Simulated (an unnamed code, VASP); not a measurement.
## One calculation of SnO, two programs

File INCAR:

```
  PREC = Accurate
  ENCUT = 1340
  EDIFF = 1E-6
  ISMEAR = 0
  SIGMA = 0.01
  LREAL = F
  LASPH = T
  NELM = 120
  ALGO = Normal
  ISIF = 2
  LWAVE = F
  LCHARG = T
  GGA = PS
  LELF = T
  LVHAR = T
  NBANDS = 28
  GGA_COMPAT = F
```

The input KPOINTS:

```
Automatic mesh
0
Gamma
  8 4 6
```

Contents of POSCAR:

```
SnO
1.0
    3.3550000000      0.0000000000      0.0000000000
    0.0000000000      5.6741000000      0.0000000000
    0.0000000000      0.0000000000      4.2219700000
Sn O
2 2
Direct
    0.0000000000      0.2319100000      0.5131400000
    0.5000000000      0.7680900000      0.0131400000
    0.0000000000      0.8912500000      0.7368600000
    0.5000000000      0.1087500000      0.2368600000
```

Input for the unnamed code:

```yaml
crystal:
  lattice:
    bravais: orthorhombic
    a: 3.355
    b: 5.6741
    c: 4.22197
  space_group: 31
  setting:
    hermann_mauguin: Pmn21
  atoms:
    - { symbol: Sn, position: [0.0, 0.23191, 0.51314] }
    - { symbol: O, position: [0.0, 0.89125, 0.73686] }
kpoints:
  mp_grid:
    grid: [8, 4, 6]
hamiltonian:
  xc: pbesol
scf:
  convergence:
    dr2_threshold: 1.0e-10
  occupations:
    method: fixed
output:
  forces: true
  stress: true
```

Alike in both runs: task single point; functional PBEsol; k mesh 8 × 4 × 6; no spin polarisation.

```csv
,VASP,unnamed code
version,VASP 6.6.1,unnamed code
potentials or method,"VASP PAW PBE potentials, release 64 (Sn_d, O_h), cutoff 1340 eV","plane waves, PAW"
occupations,"gaussian, width 0.01 eV",fixed
valence electrons in the cell,40,40
```

|  | VASP | unnamed code | unnamed code less VASP |
| --- | --- | --- | --- |
| pressure (GPa) | -2.9 | -3.1 | -0.16 |
| traceless stress, the component that is largest in VASP (GPa) | -0.64 | -0.65 | -0.010 |
| rms of the force components (eV/Å) | 0.159 | 0.188 | +0.0282 |

VASP's potentials were made for PBE, not for PBEsol. Atom by atom the forces differ by 0.030 eV/Å (rms over components).
